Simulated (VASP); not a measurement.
# Hf3CuSi4O16 (a cell with a defect) in VASP: single point with PBE

Aim: the single point of Hf3CuSi4O16 (a cell with a defect) with PBE.

All numbers are computed with VASP 6.6.1; they aren't measurements. Logs are shortened: lines on timing, memory, paths and dates and some standing lists are left out, and cuts for length are marked.

### 1 The cell of the first run

The cell holds a defect, 24 atoms: a = 6.647 Å, b = 6.647 Å, c = 6.015 Å, α = 90.00°, β = 90.00°, γ = 90.00°.

### 2 Single point, PBE, collinear spin

File INCAR:

```
PREC = Accurate ; ENCUT = 520
EDIFF = 1E-6 ; ISMEAR = -1
SIGMA = 0.01 ; LREAL = F
LASPH = T ; NELM = 200
ALGO = Normal ; ISIF = 2
LWAVE = F ; LCHARG = F
ISPIN = 2 ; MAGMOM = 0 0.01 0 0.93 0 0 0 0 0.01 0.03 0.12 0.02 0.02 0.11 0.01 0.03 0.19 0.02 0.03 0.1 0.03 0.11 0.01 0.15
LORBIT = 11 ; NUPDOWN = 2.0
LMAXMIX = 4 ; GGA = PE
NBANDS = 98 ; NELECT = 154.0
GGA_COMPAT = F
```

File KPOINTS:

```
Automatic mesh
0
Gamma
  1 1 1
```

File POSCAR:

```
Hf3CuSi4O16
1.0
    6.6465279248      0.0000000000      0.0000000000
    0.0000000000      6.6465279248      0.0000000000
    0.0000000000      0.0000000000      6.0147349639
Hf Cu Si O
3 1 4 16
Direct
   -0.0000014244     -0.0010722828      0.0025175846
   -0.0021753888      0.4978526794      0.2602974450
    0.5005580297     -0.0014472622      0.7526373873
    0.4895209783      0.4995589035      0.4423565425
    0.0052070068      0.4985807252      0.7491392486
    0.4998133033     -0.0007239018      0.2514639287
    0.0003819205     -0.0019605723      0.5029029360
    0.5031925071      0.4985881707     -0.0103515057
    0.0019279866      0.8158053168      0.3203468098
    0.5022804264      0.2995276067      0.8409071100
    0.1869687334      0.4974326681      0.5638867886
    0.6885885299     -0.0004445108      0.0764857864
    0.3134029441     -0.0008881353      0.0736730093
    0.8219726972      0.5009947451      0.5682612844
    0.0004914502      0.1813364647      0.3215607502
    0.5014232678      0.6982177256      0.8417166993
    0.3135266994      0.4983219508      0.1719880166
    0.8174050645     -0.0019861139      0.6843931384
    0.0046714452      0.6817711106      0.9343059962
    0.4969298121      0.1825334507      0.4343945447
    0.0041671878      0.3145670444      0.9333379163
    0.4998524928      0.8159365291      0.4344573598
    0.1827216914     -0.0025088959      0.6849730824
    0.6874785766      0.4992103979      0.1764438945
```

Potentials or basis: VASP PAW PBE potentials, release 64 (Hf_pv, Cu, Si, O).

Started as:

```
cat potpaw_PBE.64/Hf_pv/POTCAR potpaw_PBE.64/Cu/POTCAR potpaw_PBE.64/Si/POTCAR potpaw_PBE.64/O/POTCAR > POTCAR
mpirun -np 1 vasp_gam > vasp.out
```

OUTCAR:

```text
PREC = Accurate
   ENCUT = 520
   EDIFF = 1E-6
   ISMEAR = -1
   LREAL = F
   LASPH = T
   NELM = 200
   ISIF = 2
   ISPIN = 2
   LORBIT = 11
   NUPDOWN = 2.0
   GGA = PE
   NELECT = 154.0

 ion  position               nearest neighbor table
   1  1.000  0.999  0.003-  12 2.12  13 2.13  21 2.14  19 2.15  23 2.26  18 2.27   9 2.27  15 2.27
                             7 3.01   7 3.01   3 3.64   3 3.65   2 3.66   2 3.67
   2  0.998  0.498  0.260-  24 2.12  15 2.14   9 2.14  17 2.16  14 2.19  11 2.22  19 2.31  21 2.31
                             5 2.94   5 3.07   1 3.66   1 3.67
   3  0.501  0.999  0.753-  16 2.07  10 2.07  18 2.15  23 2.15  22 2.27  20 2.27  13 2.30  12 2.31
                             6 3.00   6 3.01   1 3.64   1 3.65
   4  0.490  0.500  0.442-  17 2.00  24 2.07  22 2.10  20 2.11  11 2.14  14 2.34   8 2.72
   5  0.005  0.499  0.749-  14 1.63  11 1.64  19 1.65  21 1.65   2 2.94   2 3.07
   6  0.500  0.999  0.251-  13 1.64  12 1.64  20 1.64  22 1.64   3 3.00   3 3.01
   7  0.000  0.998  0.503-  23 1.63  18 1.63   9 1.63  15 1.64   1 3.01   1 3.01
   8  0.503  0.499  0.990-  10 1.60  16 1.60  24 1.66  17 1.67   4 2.72
   9  0.002  0.816  0.320-   7 1.63   2 2.14   1 2.27
  10  0.502  0.300  0.841-   8 1.60   3 2.07
  11  0.187  0.497  0.564-   5 1.64   4 2.14   2 2.22
  12  0.689  1.000  0.076-   6 1.64   1 2.12   3 2.31
  13  0.313  0.999  0.074-   6 1.64   1 2.13   3 2.30
  14  0.822  0.501  0.568-   5 1.63   2 2.19   4 2.34
  15  0.000  0.181  0.322-   7 1.64   2 2.14   1 2.27
  16  0.501  0.698  0.842-   8 1.60   3 2.07
  17  0.314  0.498  0.172-   8 1.67   4 2.00   2 2.16
  18  0.817  0.998  0.684-   7 1.63   3 2.15   1 2.27
  19  0.005  0.682  0.934-   5 1.65   1 2.15   2 2.31
  20  0.497  0.183  0.434-   6 1.64   4 2.11   3 2.27
  21  0.004  0.315  0.933-   5 1.65   1 2.14   2 2.31
  22  0.500  0.816  0.434-   6 1.64   4 2.10   3 2.27
  23  0.183  0.997  0.685-   7 1.63   3 2.15   1 2.26
  24  0.687  0.499  0.176-   8 1.66   4 2.07   2 2.12

  LATTYP: Found a simple tetragonal cell.
 ALAT       =     6.6465279248
 C/A-ratio  =     0.9049439094

  Lattice vectors:

 A1 = (   6.6465279248,   0.0000000000,   0.0000000000)
 A2 = (   0.0000000000,   6.6465279248,   0.0000000000)
 A3 = (   0.0000000000,   0.0000000000,   6.0147349639)

Analysis of symmetry for initial positions (statically):
=====================================================================
 Subroutine PRICEL returns:
 Original cell was already a primitive cell.

 Routine SETGRP: Setting up the symmetry group for a
 simple tetragonal supercell.

 Subroutine GETGRP returns: Found  1 space group operations
 (whereof  1 operations were pure point group operations)
 out of a pool of 16 trial point group operations.
[... 192 lines left out ...]
  ---------------------------------------------------
  free energy    TOTEN  =      -192.14460499 eV

  energy without entropy =     -192.13420485  energy(sigma->0) =     -192.13940492

 E-fermi :   3.1192     XC(G=0): -10.8603

 val. band max:        3.1062494280   @ k =   0.0000   0.0000   0.0000
 cond. band min:       3.1321960504   @ k =   0.0000   0.0000   0.0000
 fundamental gap:      0.0259466225
 Fermi energy:         3.2714748395

 spin component 1

 k-point     1 :       0.0000    0.0000    0.0000
  band No.  band energies     occupation
      1     -26.9387      1.00000
      2     -26.9119      1.00000
      3     -26.9086      1.00000
      4     -26.7755      1.00000
      5     -26.7635      1.00000
      6     -26.7616      1.00000
[... 81 lines left out ...]
     88       9.6968      0.00000
     89       9.8430      0.00000
 Fermi energy:         3.1192227392

 spin component 2

 k-point     1 :       0.0000    0.0000    0.0000
  band No.  band energies     occupation
      1     -26.9407      1.00000
      2     -26.9145      1.00000
      3     -26.9114      1.00000
      4     -26.7635      1.00000
      5     -26.7558      1.00000
      6     -26.7430      1.00000
[... 81 lines left out ...]
     88       9.7049      0.00000
     89       9.8718      0.00000
 [bands above 89 left out]

------------------------ aborting loop because EDIFF is reached ----------------------------------------

  FORCE on cell =-STRESS in cart. coord.  units (eV):
  Direction    XX          YY          ZZ          XY          YZ          ZX
  --------------------------------------------------------------------------------------
  -------------------------------------------------------------------------------------
  Total        8.0318326      6.9838903     13.3208908      0.0652017      0.0620129      0.9641955
  in kB       48.4305128     42.1116082     80.3225872      0.3931544      0.3739269      5.8139264
  external PRESSURE =      56.9549027 kB  Pullay stress =       0.0000000 kB

 VOLUME and BASIS-vectors are now :
 -----------------------------------------------------------------------------
  energy-cutoff  :      520.00
  volume of cell :      265.71
      direct lattice vectors                 reciprocal lattice vectors
     6.646527925  0.000000000  0.000000000     0.150454495  0.000000000  0.000000000
     0.000000000  6.646527925  0.000000000     0.000000000  0.150454495  0.000000000
     0.000000000  0.000000000  6.014734964     0.000000000  0.000000000  0.166258365

 POSITION                                       TOTAL-FORCE (eV/Angst)
 -----------------------------------------------------------------------------------
      6.64652      6.63940      0.01514         0.066694     -0.075468     -0.001651
      6.63207      3.30899      1.56562         0.097202      0.068967      0.115814
      3.32697      6.63691      4.52691        -0.052371      0.053238     -0.593261
      3.25361      3.32033      2.66066         0.058859      0.011844      0.054164
      0.03461      3.31383      4.50587         0.002115      0.051285      0.207417
      3.32202      6.64172      1.51249        -0.031416      0.070796      0.668015
[... 16 lines left out ...]
      1.21446      6.62985      4.11993         0.194249      0.001977     -0.539773
      4.56935      3.31802      1.06126         0.075142      0.015617     -0.535215
 -----------------------------------------------------------------------------------
    total drift:                                0.000740     -0.001616      0.000335

  FREE ENERGIE OF THE ION-ELECTRON SYSTEM (eV)
  ---------------------------------------------------
  free  energy   TOTEN  =      -192.1446049871 eV

  energy  without entropy=     -192.1342048523  energy(sigma->0) =     -192.13940492

 total charge

# of ion       s       p       d       tot
------------------------------------------
    1        0.265   6.631   1.336   8.233
    2        0.267   6.629   1.329   8.225
    3        0.269   6.631   1.368   8.268
    4        0.257   0.342   8.969   9.567
    5        0.667   0.990   0.000   1.658
    6        0.664   1.008   0.000   1.672
[... 16 lines left out ...]
   23        1.548   3.630   0.000   5.178
   24        1.555   3.570   0.000   5.125
--------------------------------------------------
tot         28.522  81.855  13.001 123.378

 magnetization (x)

# of ion       s       p       d       tot
------------------------------------------
    1       -0.000  -0.001  -0.005  -0.006
    2       -0.001  -0.002   0.022   0.020
    3       -0.000   0.000  -0.002  -0.002
    4       -0.004  -0.002   0.826   0.820
    5       -0.001   0.007   0.000   0.006
    6        0.002   0.002   0.000   0.004
[... 16 lines left out ...]
   23        0.000   0.016   0.000   0.016
   24        0.006   0.142   0.000   0.148
--------------------------------------------------
tot          0.036   0.954   0.842   1.832
```

Run time: 5.2 min. Hardware: 1 thread of Intel Xeon (Emerald Rapids), shared host; peak memory 0.43 GiB.

What came out:

| Property | Result |
| --- | --- |
| Free energy | -192.1446 eV |
| Largest force | 0.672 eV/Å |
| Net moment | 2.00 μB per cell |
| Site moments | Hf -0.01, +0.02, -0.00; Cu +0.82; Si +0.01, +0.00, -0.00, -0.01; O +0.01, +0.04, +0.12, +0.02, +0.03, +0.11, +0.18, +0.10, +0.15 (each value once) μB |
| Valence electrons inside the program's atomic spheres | Hf 8.23, 8.22, 8.27; Cu 9.57; Si 1.66, 1.67, 1.68 (each value once); O 5.18, 5.17, 5.11, 5.12, 5.16 (each value once) |

Forces on the atoms (eV/Å):
```
Hf   0.067 -0.075 -0.002
Hf   0.097  0.069  0.116
Hf  -0.052  0.053 -0.593
Cu   0.059  0.012  0.054
Si   0.002  0.051  0.207
Si  -0.031  0.071  0.668
Si   0.017 -0.017  0.003
Si  -0.120  0.000  0.382
O   -0.020 -0.273  0.514
O    0.047 -0.150  0.293
O   -0.105 -0.022  0.136
O    0.319  0.031  0.536
O   -0.346 -0.059  0.556
O    0.128 -0.020  0.024
O   -0.013  0.284  0.501
O    0.041  0.147  0.275
O   -0.179 -0.037 -0.583
O   -0.189  0.019 -0.533
O   -0.046  0.405 -0.520
O   -0.204  0.164 -0.214
O   -0.021 -0.400 -0.521
O    0.280 -0.270 -0.224
O    0.194  0.002 -0.540
O    0.075  0.016 -0.535
```

Caveat: the k points lie up to 1.04 Å⁻¹ apart, too coarse for converged energies, forces and pressures; the cell carries a net charge on a neutralising background, which shifts energy and pressure; the cell is charged against a uniform background, so pressure and absolute levels hang on convention; spin-orbit coupling is left out, which moves the levels of the heavy elements; the total moment is fixed, so each spin has its own Fermi level and the state may be an excited one.
